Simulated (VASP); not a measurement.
# Te (Pm-3m) in VASP: further runs

Runs on Te. Level: r2SCAN. Tasks: single point.

Program: VASP 6.6.1. These are calculated values, not measurements. Logs are shortened: lines on timing, memory, paths and dates and some standing lists are left out, and cuts for length are marked.

### 1 The cell of the first run

It takes space group Pm-3m (No. 221, cubic). Conventional cell: a = 3.056 Å, b = 3.056 Å, c = 3.056 Å, α = 90.00°, β = 90.00°, γ = 90.00°. Within 4.0 Å of Te (site symmetry m-3m) lie 6 Te at 3.06 Å.

This isn't the form of Te at room conditions, which is trigonal, of chains.

### 2 Single point, r2SCAN (28.54 Å³/atom)

Input file POSCAR:

```
Te
1.0
    3.0560539448      0.0000000000      0.0000000000
    0.0000000000      3.0560539448      0.0000000000
    0.0000000000      0.0000000000      3.0560539448
Te
1
Direct
    0.0000000000      0.0000000000      0.0000000000
```

Input file INCAR.step1:

```
SYSTEM = Te
PREC = Accurate ; ENCUT = 520
ISMEAR = -1 ; SIGMA = 0.1
LREAL = .False. ; LASPH = .True.
NELM = 100 ; NBANDS = 9
GGA = PE ; ALGO = Normal
EDIFF = 1E-4 ; LWAVE = .True.
LCHARG = .False.
```

Input file INCAR.step2:

```
SYSTEM = Te
PREC = Accurate ; ENCUT = 520
EDIFF = 1E-6 ; ISMEAR = -1
SIGMA = 0.1 ; LREAL = .False.
LASPH = .True. ; NELM = 100
ALGO = Normal ; ISIF = 2
LWAVE = .False. ; LCHARG = .True.
METAGGA = R2SCAN ; LMIXTAU = .True.
LELF = .True. ; LVHAR = .True.
NBANDS = 9 ; ISTART = 1
```

Input file KPOINTS:

```
Automatic mesh
0
Gamma
  11 11 11
  0 0 0
```

Potentials or basis: VASP PAW PBE potentials, release 64 (Te).

On the command line:

```bash
cat potpaw_PBE.64/Te/POTCAR > POTCAR
cp INCAR.step1 INCAR
mpirun -np 1 vasp_std > vasp.out
cp INCAR.step2 INCAR
mpirun -np 1 vasp_std > vasp.out
```

OUTCAR:

```text
SYSTEM = Te
   PREC = Accurate
   ENCUT = 520
   EDIFF = 1E-6
   ISMEAR = -1
   LREAL = .False.
   LASPH = .True.
   NELM = 100
   ISIF = 2
   METAGGA = R2SCAN
   ISTART = 1

 ion  position               nearest neighbor table
   1  0.000  0.000  0.000-

  LATTYP: Found a simple cubic cell.
 ALAT       =     3.0560539448

  Lattice vectors:

 A1 = (   3.0560539448,   0.0000000000,   0.0000000000)
 A2 = (   0.0000000000,   3.0560539448,   0.0000000000)
 A3 = (   0.0000000000,   0.0000000000,   3.0560539448)

Analysis of symmetry for initial positions (statically):
=====================================================================
 Subroutine PRICEL returns:
 Original cell was already a primitive cell.

 Routine SETGRP: Setting up the symmetry group for a
 simple cubic supercell.

 Subroutine GETGRP returns: Found 48 space group operations
 (whereof 48 operations were pure point group operations)
 out of a pool of 48 trial point group operations.

The static configuration has the point symmetry O_h .

Analysis of symmetry for dynamics (positions and initial velocities):
=====================================================================
 Subroutine PRICEL returns:
 Original cell was already a primitive cell.

 Routine SETGRP: Setting up the symmetry group for a
 simple cubic supercell.

 Subroutine GETGRP returns: Found 48 space group operations
 (whereof 48 operations were pure point group operations)
 out of a pool of 48 trial point group operations.

The dynamic configuration has the point symmetry O_h .

 Subroutine INISYM returns: Found 48 space group operations
 (whereof 48 operations are pure point group operations),
 and found     1 'primitive' translations

----------------------------------------------------------------------------------------

                                     Primitive cell

  volume of cell :      28.5419

  direct lattice vectors                    reciprocal lattice vectors
     3.056053945  0.000000000  0.000000000     0.327219355  0.000000000  0.000000000
     0.000000000  3.056053945  0.000000000     0.000000000  0.327219355  0.000000000
     0.000000000  0.000000000  3.056053945     0.000000000  0.000000000  0.327219355

  length of vectors
     3.056053945  3.056053945  3.056053945     0.327219355  0.327219355  0.327219355

  position of ions in fractional coordinates (direct lattice)
     0.000000000  0.000000000  0.000000000

  ion indices of the primitive-cell ions
   primitive index   ion index
                 1           1

----------------------------------------------------------------------------------------

 KPOINTS: Automatic mesh

Automatic generation of k-mesh.
 Grid dimensions read from file:
 generate k-points for:   11   11   11

 Generating k-lattice:

  Cartesian coordinates                     Fractional coordinates (reciprocal lattice)
     0.029747214  0.000000000  0.000000000     0.090909091  0.000000000  0.000000000
     0.000000000  0.029747214  0.000000000     0.000000000  0.090909091  0.000000000
     0.000000000  0.000000000  0.029747214     0.000000000  0.000000000  0.090909091

  Length of vectors
     0.029747214  0.029747214  0.029747214

  Shift w.r.t. Gamma in fractional coordinates (k-lattice)
     0.000000000  0.000000000  0.000000000

 Subroutine IBZKPT returns following result:
 ===========================================

 Found     56 irreducible k-points:

 Following reciprocal coordinates:
            Coordinates               Weight
  0.000000  0.000000  0.000000      1.000000
  0.090909  0.000000  0.000000      6.000000
  0.181818  0.000000  0.000000      6.000000
  0.272727  0.000000  0.000000      6.000000
  0.363636  0.000000  0.000000      6.000000
  0.454545  0.000000  0.000000      6.000000
[... 16 lines left out ...]
  0.181818  0.090909  0.090909     24.000000
  0.272727  0.090909  0.090909     24.000000
 [... further k-points ...]
   k-points           NKPTS =     56   k-points in BZ     NKDIM =     56   number of bands    NBANDS=      9
   number of dos      NEDOS =    301   number of ions     NIONS =      1
   total plane-waves  NPLWV =  13824
   dimension x,y,z NGX =    24 NGY =   24 NGZ =   24
   dimension x,y,z NGXF=    48 NGYF=   48 NGZF=   48
   ions per type =               1
   NGX,Y,Z   is equivalent  to a cutoff of  13.06, 13.06, 13.06 a.u.
   NGXF,Y,Z  is equivalent  to a cutoff of  26.11, 26.11, 26.11 a.u.
 SYSTEM =  Te
   PREC   = accura    normal or accurate (medium, high low for compatibility)
   ISTART =      1    job   : 0-new  1-cont  2-samecut
   ICHARG =      0    charge: 1-file 2-atom 10-const
   ISPIN  =      1    spin polarized calculation?
   LNONCOLLINEAR =      F non collinear calculations
   LSORBIT =      F    spin-orbit coupling
   LASPH  =      T    aspherical Exc in radial PAW
   ENCUT  =  520.0 eV  38.22 Ry    6.18 a.u.   5.68  5.68  5.68*2*pi/ulx,y,z
   NELM   =    100;   NELMIN=  2; NELMDL=  0     # of ELM steps
   EDIFF  = 0.1E-05   stopping-criterion for ELM
   LREAL  =      F    real-space projection
   EDIFFG = 0.1E-04   stopping-criterion for IOM
   NSW    =      0    number of steps for IOM
   IBRION =     -1    ionic relax: 0-MD 1-quasi-New 2-CG
   NFREE  =      0    steps in history (QN), initial steepest desc. (CG)
   ISIF   =      2    stress and relaxation
   ISYM   =      2    0-nonsym 1-usesym 2-fastsym
   POTIM  = 0.5000    time-step for ionic-motion
   TEBEG  =    0.0;   TEEND  =   0.0 temperature during run
   PSTRESS=    0.0 pullay stress
   NELECT =       6.0000    total number of electrons
   NUPDOWN=      -1.0000    fix difference up-down
   EMIN   =  10.00;   EMAX   =-10.00  energy-range for DOS
   EFERMI =   0.00;   METHOD = LEGACY
   ISMEAR =    -1;   SIGMA  =   0.10  broadening in eV -4-tet -1-fermi 0-gaus
   EFERMI_NEDOS =   21; number of points for ismear=-14 and -15
   IALGO  =     38    algorithm
   IMIX   =      4    mixing-type and parameters
     AMIX     =   0.40;   BMIX     =  1.00
     AMIX_MAG =   1.60;   BMIX_MAG =  1.00
  volume/ion in A,a.u.               =      28.54       192.61
  Fermi-wavevector in a.u.,A,eV,Ry     =   0.973414  1.839486 12.891992  0.947535
  Thomas-Fermi vector in A             =   2.103791
   LORBIT       =      0    0 simple, 1 ext, 2 COOP (PROOUT), +10 PAW based schemes
   METAGGA = R2SCAN    functional components
   LHFCALC =     F    Hartree Fock is set to
   AEXX    =    0.0000 exact exchange contribution
   IVDW    =     0    specifies the selected vdW correction
   LEPSILON=     F    determine dielectric tensor
   LRPA    =     F    only Hartree local field effects (RPA)
 non-spin polarized calculation
  energy-cutoff  :      520.00
  volume of cell :       28.54
 maximum number of plane-waves:       784
 NGX is ok and might be reduce to    24

 number of electron       6.0000001 magnetization

 Free energy of the ion-electron system (eV)
  ---------------------------------------------------
  ext. energy  EPLUGINS =         0.00000000
  ---------------------------------------------------
  free energy    TOTEN  =       -25.24541088 eV

  energy without entropy =      -25.23112419  energy(sigma->0) =      -25.23826754

 E-fermi :   8.2837     XC(G=0): -10.3693

 val. band max:        8.1333248325   @ k =   0.4545   0.1818   0.0909
 cond. band min:       8.3450649857   @ k =   0.0909   0.0000   0.0000
 fundamental gap:      0.2117401532
 Fermi energy:         8.2837279896

 k-point     1 :       0.0000    0.0000    0.0000
  band No.  band energies     occupation
      1      -7.1429      2.00000
      2       9.6632      0.00000
      3       9.6632      0.00000
      4       9.6632      0.00000
      5      14.4250      0.00000
      6      14.4250      0.00000
      7      16.1221      0.00000
      8      27.5049      0.00000
      9      27.5049      0.00000

 k-point     2 :       0.0909    0.0000    0.0000
  band No.  band energies     occupation
      1      -7.0215      2.00000
      2       8.3451      0.70258
      3       9.7767      0.00000
      4       9.7767      0.00000
      5      14.5269      0.00000
      6      15.2604      0.00000
      7      16.9245      0.00000
      8      25.7275      0.00000
      9      25.7275      0.00000

 k-point     3 :       0.1818    0.0000    0.0000
  band No.  band energies     occupation
      1      -6.6656      2.00000
      2       6.0752      2.00000
      3      10.1009      0.00000
      4      10.1009      0.00000
      5      14.8272      0.00000
      6      15.9047      0.00000
      7      19.4724      0.00000
      8      23.7126      0.00000
      9      23.7126      0.00000

 k-point     4 :       0.2727    0.0000    0.0000
  band No.  band energies     occupation
      1      -6.1091      2.00000
      2       3.8917      2.00000
      3      10.5798      0.00000
      4      10.5798      0.00000
      5      15.3040      0.00000
      6      16.5405      0.00000
      7      21.9247      0.00000
      8      21.9247      0.00000
      9      22.0154      0.00000
[... 205 lines left out ...]
 k-point    22 :       0.0909    0.0909    0.0909
  band No.  band energies     occupation
      1      -6.7783      2.00000
      2       8.4710      0.26654
      3       8.4710      0.26654
      4       8.7964      0.01180
      5      16.2478      0.00000
      6      16.2478      0.00000
      7      17.6062      0.00000
      8      23.9573      0.00000
      9      23.9573      0.00000

 k-point    23 :       0.1818    0.0909    0.0909
  band No.  band energies     occupation
      1      -6.4219      2.00000
      2       6.2960      2.00000
      3       8.7924      0.01229
      4       9.0475      0.00096
      5      16.5435      0.00000
      6      17.2836      0.00000
      7      19.4636      0.00000
      8      21.8392      0.00000
      9      22.4946      0.00000

 k-point    24 :       0.2727    0.0909    0.0909
  band No.  band energies     occupation
      1      -5.8644      2.00000
      2       4.1174      2.00000
      3       9.2716      0.00010
      4       9.5580      0.00001
      5      17.0002      0.00000
      6      17.5801      0.00000
      7      19.9834      0.00000
      8      20.1876      0.00000
      9      23.2328      0.00000

 [... further k-points ...]
[... 5 lines left out ...]
  --------------------------------------------------------------------------------------
  -------------------------------------------------------------------------------------
  Total        1.6703821      1.6703821      1.6703821     -0.0000000      0.0000000     -0.0000000
  in kB       93.7655641     93.7655641     93.7655641     -0.0000000      0.0000000     -0.0000000
  external PRESSURE =      93.7655641 kB  Pullay stress =       0.0000000 kB

 VOLUME and BASIS-vectors are now :
 -----------------------------------------------------------------------------
  energy-cutoff  :      520.00
  volume of cell :       28.54
      direct lattice vectors                 reciprocal lattice vectors
     3.056053945  0.000000000  0.000000000     0.327219355  0.000000000  0.000000000
     0.000000000  3.056053945  0.000000000     0.000000000  0.327219355  0.000000000
     0.000000000  0.000000000  3.056053945     0.000000000  0.000000000  0.327219355

 POSITION                                       TOTAL-FORCE (eV/Angst)
 -----------------------------------------------------------------------------------
      0.00000      0.00000      0.00000         0.000000      0.000000      0.000000
 -----------------------------------------------------------------------------------
    total drift:                               -0.000000     -0.000000      0.000000

  FREE ENERGIE OF THE ION-ELECTRON SYSTEM (eV)
  ---------------------------------------------------
  free  energy   TOTEN  =       -25.2454108825 eV

  energy  without entropy=      -25.2311241884  energy(sigma->0) =      -25.23826754
```

Wall time 33 s (1 thread of AMD EPYC 7R13 (Zen 3), shared host); peak memory 0.12 GiB.

Results:

```
Free energy            : -25.2454 eV
Pressure               : 9.4 GPa
Band gap on the k mesh : zero (bands 3 and 4 overlap by 6.73 eV)
```

Levels at points of the mesh, in eV from the Fermi level:
```tsv
k point	band 1	band 2	band 3	band 4	band 5	band 6	band 7	band 8
(0.00, 0.00, 0.00)	-15.43	1.38	1.38	1.38	6.14	6.14	7.84	19.22
```

Caveat: the cell stands under pressure; the PAW data sets were made with another functional, which shifts forces and pressure a little; spin-orbit coupling is left out, which moves the levels of the heavy elements.

### 3 Single point, r2SCAN (29.84 Å³/atom)

This run uses another cell than the first one, of 29.84 Å³/atom.

Input file POSCAR:

```
Te
1.0
    3.1016734159      0.0000000000      0.0000000000
    0.0000000000      3.1016734159      0.0000000000
    0.0000000000      0.0000000000      3.1016734159
Te
1
Direct
    0.0000000000      0.0000000000      0.0000000000
```

Input file INCAR.step1:

```
PREC = Accurate ; ENCUT = 520
ISMEAR = -1 ; SIGMA = 0.1
LREAL = F ; LASPH = T
NELM = 100 ; NBANDS = 9
GGA = PE ; ALGO = Normal
EDIFF = 1E-4 ; LWAVE = T
LCHARG = F
```

Input file INCAR.step2:

```
PREC = Accurate ; ENCUT = 520
EDIFF = 1E-6 ; ISMEAR = -1
SIGMA = 0.1 ; LREAL = F
LASPH = T ; NELM = 100
ALGO = Normal ; ISIF = 2
LWAVE = F ; LCHARG = F
METAGGA = R2SCAN ; LMIXTAU = T
NBANDS = 9 ; ISTART = 1
```

Input file KPOINTS:

```
Automatic mesh
0
Gamma
  11 11 11
```

Potentials or basis: VASP PAW PBE potentials, release 64 (Te).

On the command line:

```bash
cat potpaw_PBE.64/Te/POTCAR > POTCAR
cp INCAR.step1 INCAR
mpirun -np 1 vasp_std > vasp.out
cp INCAR.step2 INCAR
mpirun -np 1 vasp_std > vasp.out
```

Wall time 30 s (1 thread of AMD EPYC 7R13 (Zen 3), shared host); peak memory 0.12 GiB.

The run converged. Its results:

- Free energy: -25.3050 eV
- Pressure: 5.5 GPa
- Band gap on the k mesh: zero (bands 3 and 4 overlap by 6.40 eV)

Levels at points of the mesh, in eV from the Fermi level:
```csv
k point,band 1,band 2,band 3,band 4,band 5,band 6,band 7,band 8
"(0.00, 0.00, 0.00)",-15.01,1.33,1.33,1.33,6.21,6.21,7.62,18.89
```

Caveat: the cell stands under pressure; the PAW data sets were made with another functional, which shifts forces and pressure a little; spin-orbit coupling is left out, which moves the levels of the heavy elements.

(Continued in part 2 of 2.)

The gap in the log of VASP goes by the Fermi energy; the results here count the filled bands.